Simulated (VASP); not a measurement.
Set up this calculation in VASP 6.6.1, as the native input.

| Quantity | Value |
| --- | --- |
| Task | electric field gradients |
| Functional | PBEsol |
| Potentials or basis | VASP PAW PBE potentials, release 64 (Li_sv) |
| Cutoff | 650 eV |
| k mesh | 15 × 15 × 15 |
| Occupations | fermi-dirac, width 0.08 eV |
| Spin | no spin polarisation |
| Dipole correction | no |
| Further INCAR settings | ALGO = Normal; EDIFF = 1e-08; NBANDS = 8 |

The structure of Li lies in POSCAR:

```
Li
1.0
   -1.6975000000      1.6975000000      1.7500000000
    1.6975000000     -1.6975000000      1.7500000000
    1.6975000000      1.6975000000     -1.7500000000
Li
1
Direct
    0.0000000000      0.0000000000      0.0000000000
```

This cell differs from its parent crystal: equal xx and yy strain of -3 %.

One way to write it, as run:

INCAR

```
SYSTEM = Li
PREC     = Accurate       ! precision mode
ENCUT    = 650            ! plane-wave cutoff, eV
EDIFF    = 1E-8           ! SCF threshold, eV
ISMEAR   = -1             ! smearing method
SIGMA    = 0.08           ! smearing width, eV
LREAL    = .FALSE.        ! projectors in reciprocal space
LASPH    = .TRUE.         ! aspherical terms in the spheres
NELM     = 120            ! most SCF steps
ALGO     = Normal         ! electronic algorithm
ISIF     = 2              ! what is computed and relaxed
LWAVE    = .FALSE.        ! write WAVECAR
LCHARG   = .FALSE.        ! write CHGCAR
GGA      = PS             ! functional
LEFG     = .TRUE.       
NBANDS   = 8              ! bands
GGA_COMPAT= .FALSE.
```

KPOINTS

```
Automatic mesh
0
G
  15 15 15
  0 0 0
```

Potentials or basis: VASP PAW PBE potentials, release 64 (Li_sv).

Run with:

```bash
$ cat potpaw_PBE.64/Li_sv/POTCAR > POTCAR
$ mpirun -np 1 vasp_std > vasp.out
```

Results of the run:

```yaml
Pressure: -0.1 GPa
Band_gap_on_the_k_mesh: zero (an odd number of electrons rules out a gap without spin polarisation)
Largest_electric_field_gradient_by_atom: under 0.05 V/Å² on every atom
```

Caveat: the cell differs from its parent crystal (equal xx and yy strain of -3 %); the PAW data sets were made with another functional, which shifts forces and pressure a little.

It took 73 s on 1 thread of Intel Xeon 8481C, with other jobs on the host, peak memory 0.18 GiB.
